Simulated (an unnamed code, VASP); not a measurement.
**One calculation of SnO2, two programs**

File INCAR:

```
PREC = Accurate ; ENCUT = 520
EDIFF = 1E-6 ; ISMEAR = 0
SIGMA = 0.05 ; LREAL = False
LASPH = True ; NELM = 60
ALGO = Normal ; ISIF = 2
LWAVE = False ; LCHARG = True
GGA = CA ; LELF = True
LVHAR = True ; NBANDS = 35
```

Contents of KPOINTS:

```
Automatic mesh
0
Gamma
  6 6 8
```

The input POSCAR:

```
SnO2
1.0
    4.7201335122      0.0000000000      0.0000000000
    0.0000000000      4.7206343096      0.0000000000
    0.0000000000      0.0000000000      3.1888226875
Sn O
2 4
Direct
    0.5043370621      0.5050091299      0.5000000000
   -0.0043459583      0.0050168105      0.0000000000
    0.3086004513      0.3009916232      0.0000000000
    0.7765409716      0.1618129464      0.5000000000
    0.1914325527      0.8010200318      0.5000000000
    0.7234920324      0.6617845377      0.0000000000
```

Input for the unnamed code:

```yaml
crystal:
  lattice:
    - [4.7201335122, 0.0, 0.0]
    - [0.0, 4.7206343096, 0.0]
    - [0.0, 0.0, 3.1888226875]
  atoms:
    - { symbol: Sn, position: [0.5043370621, 0.5050091299, 0.5] }
    - { symbol: Sn, position: [-0.0043459583, 0.0050168105, 0.0] }
    - { symbol: O, position: [0.3086004513, 0.3009916232, 0.0] }
    - { symbol: O, position: [0.7765409716, 0.1618129464, 0.5] }
    - { symbol: O, position: [0.1914325527, 0.8010200318, 0.5] }
    - { symbol: O, position: [0.7234920324, 0.6617845377, 0.0] }
basis:
  ecutwfc: 520.0
kpoints:
  mp_grid: { grid: [6, 6, 8] }
hamiltonian:
  xc: lda
  pseudopotentials: { kind: paw, paw: { folder: soft_1 } }
scf:
  occupations: { method: gaussian, width: 0.05 }
output:
  forces: true
  stress: true
  eigenvalues: true
```

Change from the starting cell: mode 4 frozen in at -0.090 Å and mode 7 at +0.116 Å (largest displacements).

Alike in both runs: task single point; functional LDA; k mesh 6 × 6 × 8; occupations gaussian, width 0.05 eV; no spin polarisation.

```csv
,VASP,unnamed code
version,VASP 6.6.1,unnamed code
potentials or method,"VASP PAW LDA potentials, release 64 (Sn_d, O)","scalar-relativistic, plane waves, PAW"
plane-wave cutoff (eV),520,520
valence electrons in the cell,52,52
```

```tsv
	VASP	unnamed code	unnamed code less VASP
gap on the k mesh at the Fermi level (eV)	1.25	1.22	-0.023
least direct gap on the mesh (eV)	1.25	1.22	-0.023
pressure (GPa)	0.5	-0.8	-1.35
traceless stress, the component that is largest in VASP (GPa)	0.80	0.42	-0.379
rms of the force components (eV/Å)	0.251	0.250	-0.0013
```

The unnamed code warns that its potentials were made for another functional, while VASP's fit it. LDA's correlation is that of Perdew and Zunger in VASP and of Perdew and Wang (1992) in the unnamed code. Atom by atom the forces differ by 0.015 eV/Å (rms over components).

Time and hardware:

- unnamed code: 13 s of wall time on 2 threads of an Intel Xeon Platinum 8375C (Ice Lake), started by `dft run input.yaml --threads 2 --pin off --max-ram 4096MiB --backend cpu --events-out ev --progress --plain --runs-dir out`.

Each run was timed once on a host shared with other jobs, which can slow it. A time includes anything else that the run computed. The unnamed code was a development build. These times show the scale of the cost.
